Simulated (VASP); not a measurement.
Wanted: the native input for a VASP 6.6.1 run.

```yaml
Task: single point
Functional: r2SCAN
Potentials_or_basis: VASP PAW PBE potentials, release 64 (Lu)
Cutoff: 520 eV
k_mesh: 6 × 6 × 4
Occupations: gaussian, width 0.1 eV
Spin: no spin polarisation
Dipole_correction: no
Further_INCAR_settings: ALGO = Normal; EDIFF = 1e-06; NBANDS = 32
```

Lu:

```
CELL_PARAMETERS angstrom
3.51805 0.00000 0.00000
-1.75903 3.04672 0.00000
0.00000 0.00000 5.44608
ATOMIC_POSITIONS crystal
Lu 0.33333 0.66667 0.25000
Lu 0.66667 0.33333 0.75000
```

One way to write it, as run:

POSCAR

```
Lu
1.0
    3.5180521700      0.0000000000      0.0000000000
   -1.7590260900      3.0467225500      0.0000000000
    0.0000000000      0.0000000000      5.4460843400
Lu
2
Direct
    0.3333333300      0.6666666700      0.2500000000
    0.6666666700      0.3333333300      0.7500000000
```

INCAR.step1

```
PREC = Accurate
ENCUT = 520
ISMEAR = 0
SIGMA = 0.1
LREAL = F
LASPH = T
NELM = 80
NBANDS = 32
GGA = PE
ALGO = Normal
EDIFF = 1E-4
LWAVE = T
LCHARG = F
```

INCAR.step2

```
PREC = Accurate
ENCUT = 520
EDIFF = 1E-6
ISMEAR = 0
SIGMA = 0.1
LREAL = F
LASPH = T
NELM = 80
ALGO = Normal
ISIF = 2
LWAVE = F
LCHARG = F
METAGGA = R2SCAN
LMIXTAU = T
NBANDS = 32
ISTART = 1
```

KPOINTS

```
Automatic mesh
0
Gamma
  6 6 4
```

Potentials or basis: VASP PAW PBE potentials, release 64 (Lu).

Command:

```console
$ cat potpaw_PBE.64/Lu/POTCAR > POTCAR
$ cp INCAR.step1 INCAR
$ mpirun -np 1 vasp_std > vasp.out
$ cp INCAR.step2 INCAR
$ mpirun -np 1 vasp_std > vasp.out
```

Results of the run:

```yaml
Pressure: -0.3 GPa
Band_gap_on_the_k_mesh: zero (bands 25 and 26 overlap by 2.02 eV)
```

Caveat: the PAW data sets were made with another functional, which shifts forces and pressure a little; spin-orbit coupling is left out, which moves the levels of the heavy elements.

It took 3 min on 1 thread of AMD EPYC 7R43 64-Core Processor (Zen 3), with other jobs on the host, peak memory 0.17 GiB.
